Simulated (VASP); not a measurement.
# Sn (I4_1/amd) in VASP: single point with PBE

Aim: the single point of Sn with PBE.

All numbers are computed with VASP 6.6.1; they aren't measurements. Logs are shortened: lines on timing, memory, paths and dates and some standing lists are left out, and cuts for length are marked.

### Step 1. The cell of the first run

It takes space group I4_1/amd (No. 141, tetragonal). Conventional cell: a = 4.533 Å, b = 4.533 Å, c = 6.569 Å, α = 90.00°, β = 90.00°, γ = 90.00°. Sn (site symmetry -4m2) has 4 Sn at 2.80 Å within 3.7 Å.

### Step 2. Single point, PBE (biaxial xy strain -2.4%)

INCAR reads:

```
SYSTEM = Sn
PREC = Accurate
ENCUT = 500
EDIFF = 1E-6
ISMEAR = -1
SIGMA = 0.02
LREAL = .FALSE.
LASPH = .TRUE.
NELM = 120
ALGO = Normal
ISIF = 2
LWAVE = .FALSE.
LCHARG = .FALSE.
GGA = PE
NBANDS = 21
GGA_COMPAT = .FALSE.
```

KPOINTS reads:

```
regular mesh
0
G
  6 6 6
  0 0 0
```

POSCAR reads:

```
Sn
1.0
    0.0000000000      3.2049758522      3.2844597788
    3.2049758522      0.0000000000      3.2844597788
    3.2049758522      3.2049758522      0.0000000000
Sn
2
Direct
    0.0000000000      0.0000000000      0.0000000000
    0.2500000000      0.2500000000      0.2500000000
```

Potentials or basis: VASP PAW PBE potentials, release 64 (Sn_d).

Started as:

```sh
cat potpaw_PBE.64/Sn_d/POTCAR > POTCAR
mpirun -np 1 vasp_std > vasp.out
```

OUTCAR:

```text
SYSTEM = Sn
   PREC = Accurate
   ENCUT = 500
   EDIFF = 1E-6
   ISMEAR = -1
   LREAL = .FALSE.
   LASPH = .TRUE.
   NELM = 120
   ISIF = 2
   GGA = PE

 ion  position               nearest neighbor table
   1  0.000  0.000  0.000-   2 2.80   2 2.80   2 2.80   2 2.80
   2  0.250  0.250  0.250-   1 2.80   1 2.80   1 2.80   1 2.80

  LATTYP: Found a body centered tetragonal cell.
 ALAT       =     4.5325203173
 C/A-ratio  =     1.4492862906

  Lattice vectors:

 A1 = (  -3.2049758522,   0.0000000000,   3.2844597788)
 A2 = (   3.2049758522,   0.0000000000,   3.2844597788)
 A3 = (   0.0000000000,   3.2049758522,  -3.2844597788)

Analysis of symmetry for initial positions (statically):
=====================================================================
 Subroutine PRICEL returns:
 Original cell was already a primitive cell.

 Routine SETGRP: Setting up the symmetry group for a
 body centered tetragonal supercell.

 Subroutine GETGRP returns: Found 16 space group operations
 (whereof  8 operations were pure point group operations)
 out of a pool of 16 trial point group operations.

The static configuration has the point symmetry D_2d.
 The point group associated with its full space group is D_4h.

Analysis of symmetry for dynamics (positions and initial velocities):
=====================================================================
 Subroutine PRICEL returns:
 Original cell was already a primitive cell.

 Routine SETGRP: Setting up the symmetry group for a
 body centered tetragonal supercell.

 Subroutine GETGRP returns: Found 16 space group operations
 (whereof  8 operations were pure point group operations)
 out of a pool of 16 trial point group operations.

The dynamic configuration has the point symmetry D_2d.
 The point group associated with its full space group is D_4h.

 Subroutine INISYM returns: Found 16 space group operations
 (whereof  8 operations are pure point group operations),
 and found     1 'primitive' translations

----------------------------------------------------------------------------------------

                                     Primitive cell

  volume of cell :      67.4751

  direct lattice vectors                    reciprocal lattice vectors
     0.000000000  3.204975852  3.284459779    -0.156007416  0.156007416  0.152232036
     3.204975852  0.000000000  3.284459779     0.156007416 -0.156007416  0.152232036
     3.204975852  3.204975852  0.000000000     0.156007416  0.156007416 -0.152232036

  length of vectors
     4.589068125  4.589068125  4.532520317     0.268050779  0.268050779  0.268050779

  position of ions in fractional coordinates (direct lattice)
     0.000000000  0.000000000  0.000000000
     0.250000000  0.250000000  0.250000000

  ion indices of the primitive-cell ions
   primitive index   ion index
                 1           1
                 2           2

----------------------------------------------------------------------------------------

 KPOINTS: regular mesh

Automatic generation of k-mesh.
 Grid dimensions read from file:
 generate k-points for:    6    6    6

 Generating k-lattice:

  Cartesian coordinates                     Fractional coordinates (reciprocal lattice)
    -0.026001236  0.026001236  0.025372006     0.166666667  0.000000000  0.000000000
     0.026001236 -0.026001236  0.025372006     0.000000000  0.166666667  0.000000000
     0.026001236  0.026001236 -0.025372006     0.000000000  0.000000000  0.166666667

  Length of vectors
     0.044675130  0.044675130  0.044675130

  Shift w.r.t. Gamma in fractional coordinates (k-lattice)
     0.000000000  0.000000000  0.000000000

 Subroutine IBZKPT returns following result:
 ===========================================

 Found     30 irreducible k-points:

 Following reciprocal coordinates:
            Coordinates               Weight
  0.000000  0.000000  0.000000      1.000000
  0.166667  0.000000  0.000000      8.000000
  0.333333  0.000000  0.000000      8.000000
  0.500000  0.000000  0.000000      4.000000
  0.166667  0.166667  0.000000      2.000000
  0.333333  0.166667  0.000000      8.000000
[... 16 lines left out ...]
  0.333333  0.000000  0.333333      4.000000
  0.500000  0.000000  0.333333     16.000000
 [... further k-points ...]
   k-points           NKPTS =     30   k-points in BZ     NKDIM =     30   number of bands    NBANDS=     21
   number of dos      NEDOS =    301   number of ions     NIONS =      2
   total plane-waves  NPLWV =  46656
   dimension x,y,z NGX =    36 NGY =   36 NGZ =   36
   dimension x,y,z NGXF=    72 NGYF=   72 NGZF=   72
   ions per type =               2
   NGX,Y,Z   is equivalent  to a cutoff of  13.04, 13.04, 13.20 a.u.
   NGXF,Y,Z  is equivalent  to a cutoff of  26.08, 26.08, 26.41 a.u.
 SYSTEM =  Sn
   PREC   = accura    normal or accurate (medium, high low for compatibility)
   ISTART =      0    job   : 0-new  1-cont  2-samecut
   ICHARG =      2    charge: 1-file 2-atom 10-const
   ISPIN  =      1    spin polarized calculation?
   LNONCOLLINEAR =      F non collinear calculations
   LSORBIT =      F    spin-orbit coupling
   LASPH  =      T    aspherical Exc in radial PAW
   ENCUT  =  500.0 eV  36.75 Ry    6.06 a.u.   8.37  8.37  8.26*2*pi/ulx,y,z
   NELM   =    120;   NELMIN=  2; NELMDL= -5     # of ELM steps
   EDIFF  = 0.1E-05   stopping-criterion for ELM
   LREAL  =      F    real-space projection
   EDIFFG = 0.1E-04   stopping-criterion for IOM
   NSW    =      0    number of steps for IOM
   IBRION =     -1    ionic relax: 0-MD 1-quasi-New 2-CG
   NFREE  =      0    steps in history (QN), initial steepest desc. (CG)
   ISIF   =      2    stress and relaxation
   ISYM   =      2    0-nonsym 1-usesym 2-fastsym
   POTIM  = 0.5000    time-step for ionic-motion
   TEBEG  =    0.0;   TEEND  =   0.0 temperature during run
   PSTRESS=    0.0 pullay stress
   NELECT =      28.0000    total number of electrons
   NUPDOWN=      -1.0000    fix difference up-down
   EMIN   =  10.00;   EMAX   =-10.00  energy-range for DOS
   EFERMI =   0.00;   METHOD = LEGACY
   ISMEAR =    -1;   SIGMA  =   0.02  broadening in eV -4-tet -1-fermi 0-gaus
   EFERMI_NEDOS =   21; number of points for ismear=-14 and -15
   IALGO  =     38    algorithm
   IMIX   =      4    mixing-type and parameters
     AMIX     =   0.40;   BMIX     =  1.00
     AMIX_MAG =   1.60;   BMIX_MAG =  1.00
  volume/ion in A,a.u.               =      33.74       227.67
  Fermi-wavevector in a.u.,A,eV,Ry     =   1.221086  2.307518 20.286990  1.491052
  Thomas-Fermi vector in A             =   2.356281
   LORBIT       =      0    0 simple, 1 ext, 2 COOP (PROOUT), +10 PAW based schemes
   GGA     = PE    functional components
   LHFCALC =     F    Hartree Fock is set to
   AEXX    =    0.0000 exact exchange contribution
   IVDW    =     0    specifies the selected vdW correction
   LEPSILON=     F    determine dielectric tensor
   LRPA    =     F    only Hartree local field effects (RPA)
 non-spin polarized calculation
  energy-cutoff  :      500.00
  volume of cell :       67.48
 maximum number of plane-waves:      1730
 NGX is ok and might be reduce to    36

 number of electron      28.0000002 magnetization

 Free energy of the ion-electron system (eV)
  ---------------------------------------------------
  ext. energy  EPLUGINS =         0.00000000
  ---------------------------------------------------
  free energy    TOTEN  =        -7.58647643 eV

  energy without entropy =       -7.58590571  energy(sigma->0) =       -7.58619107

 E-fermi :   5.7775     XC(G=0):  -8.9252

 val. band max:        5.7566176799   @ k =   0.0000   0.0000   0.0000
 cond. band min:       5.7930300354   @ k =   0.5000   0.0000   0.0000
 fundamental gap:      0.0364123555
 Fermi energy:         5.7774661239

 k-point     1 :       0.0000    0.0000    0.0000
  band No.  band energies     occupation
      1     -15.9266      2.00000
      2     -15.9266      2.00000
      3     -15.9170      2.00000
      4     -15.8640      2.00000
      5     -15.8606      2.00000
      6     -15.5533      2.00000
[... 13 lines left out ...]
     20      13.5548      0.00000
     21      13.8452      0.00000

 k-point     2 :       0.1667    0.0000    0.0000
  band No.  band energies     occupation
      1     -15.9436      2.00000
      2     -15.9371      2.00000
      3     -15.9168      2.00000
      4     -15.8385      2.00000
      5     -15.8369      2.00000
      6     -15.5754      2.00000
[... 13 lines left out ...]
     20      12.5954      0.00000
     21      12.8047      0.00000

 k-point     3 :       0.3333    0.0000    0.0000
  band No.  band energies     occupation
      1     -15.9609      2.00000
      2     -15.9517      2.00000
      3     -15.9036      2.00000
      4     -15.8086      2.00000
      5     -15.8085      2.00000
      6     -15.6004      2.00000
[... 13 lines left out ...]
     20      13.1219      0.00000
     21      13.1631      0.00000

 k-point     4 :       0.5000    0.0000    0.0000
  band No.  band energies     occupation
      1     -15.9659      2.00000
      2     -15.9555      2.00000
      3     -15.8966      2.00000
      4     -15.7998      2.00000
      5     -15.7991      2.00000
      6     -15.6073      2.00000
[... 13 lines left out ...]
     20      14.5295      0.00000
     21      14.7551      0.00000

 k-point     5 :       0.1667    0.1667    0.0000
  band No.  band energies     occupation
      1     -15.9425      2.00000
      2     -15.9425      2.00000
      3     -15.9327      2.00000
      4     -15.8386      2.00000
      5     -15.8054      2.00000
      6     -15.6301      2.00000
[... 13 lines left out ...]
     20      12.3468      0.00000
     21      14.2677      0.00000
[... 382 lines left out ...]
     20      14.0784      0.00000
     21      15.5982      0.00000

 k-point    22 :      -0.3333    0.5000    0.1667
  band No.  band energies     occupation
      1     -15.9943      2.00000
      2     -15.9943      2.00000
      3     -15.8049      2.00000
      4     -15.8049      2.00000
      5     -15.7011      2.00000
      6     -15.7011      2.00000
[... 13 lines left out ...]
     20      14.8450      0.00000
     21      16.0560      0.00000

 k-point    23 :       0.3333    0.0000    0.3333
  band No.  band energies     occupation
      1     -15.9641      2.00000
      2     -15.9588      2.00000
      3     -15.9071      2.00000
      4     -15.7783      2.00000
      5     -15.7292      2.00000
      6     -15.7157      2.00000
[... 13 lines left out ...]
     20      14.9448      0.00000
     21      15.3180      0.00000

 k-point    24 :       0.5000    0.0000    0.3333
  band No.  band energies     occupation
      1     -15.9869      2.00000
      2     -15.9703      2.00000
      3     -15.8563      2.00000
      4     -15.7586      2.00000
      5     -15.7391      2.00000
      6     -15.6862      2.00000
[... 13 lines left out ...]
     20      15.1843      0.00000
     21      15.5915      0.00000

 [... further k-points ...]

------------------------ aborting loop because EDIFF is reached ----------------------------------------

  FORCE on cell =-STRESS in cart. coord.  units (eV):
  Direction    XX          YY          ZZ          XY          YZ          ZX
  --------------------------------------------------------------------------------------
  -------------------------------------------------------------------------------------
  Total        1.7435363      1.7435363      1.4471046      0.0000000      0.0000000     -0.0000000
  in kB       41.3997870     41.3997870     34.3610991      0.0000000      0.0000000     -0.0000000
  external PRESSURE =      39.0535577 kB  Pullay stress =       0.0000000 kB

 VOLUME and BASIS-vectors are now :
 -----------------------------------------------------------------------------
  energy-cutoff  :      500.00
  volume of cell :       67.48
      direct lattice vectors                 reciprocal lattice vectors
     0.000000000  3.204975852  3.284459779    -0.156007416  0.156007416  0.152232036
     3.204975852  0.000000000  3.284459779     0.156007416 -0.156007416  0.152232036
     3.204975852  3.204975852  0.000000000     0.156007416  0.156007416 -0.152232036

 POSITION                                       TOTAL-FORCE (eV/Angst)
 -----------------------------------------------------------------------------------
      0.00000      0.00000      0.00000         0.000000      0.000000      0.000000
      1.60249      1.60249      1.64223        -0.000000     -0.000000     -0.000000
 -----------------------------------------------------------------------------------
    total drift:                                0.000000      0.000000      0.000000

  FREE ENERGIE OF THE ION-ELECTRON SYSTEM (eV)
  ---------------------------------------------------
  free  energy   TOTEN  =        -7.5864764309 eV

  energy  without entropy=       -7.5859057081  energy(sigma->0) =       -7.58619107
```

Wall time 34 s (1 thread of Intel Xeon (Emerald Rapids), shared host); peak memory 0.21 GiB.

Results:

* Free energy: -7.5865 eV
* Pressure: 3.9 GPa
* Band gap on the k mesh: zero (bands 14 and 15 overlap by 0.13 eV)

Levels at points of the mesh, in eV from the Fermi level:
| k point | band 10 | band 11 | band 12 | band 13 | band 14 | band 15 | band 16 | band 17 | band 18 | band 19 |
| --- | --- | --- | --- | --- | --- | --- | --- | --- | --- | --- |
| (0.00, 0.00, 0.00) | -21.31 | -10.68 | -0.55 | -0.02 | 0.15 | 0.15 | 2.13 | 2.13 | 2.23 | 5.04 |
| (0.50, 0.00, 0.00) | -21.26 | -9.03 | -6.34 | -1.22 | -1.04 | 0.02 | 3.19 | 3.30 | 5.65 | 8.53 |
| (0.50, 0.50, 0.00) | -21.23 | -7.61 | -7.61 | -2.41 | -2.41 | 0.92 | 0.92 | 7.79 | 7.79 | 9.36 |
| (0.50, 0.00, 0.50) | -21.25 | -7.52 | -7.52 | -2.54 | -2.54 | 0.76 | 0.76 | 7.79 | 7.79 | 9.39 |

Caveat: the cell differs from its parent crystal (biaxial xy strain -2.4%); the cell stands under pressure; spin-orbit coupling is left out, which moves the levels of the heavy elements.

The gap in the log of VASP goes by the Fermi energy; the results here count the filled bands.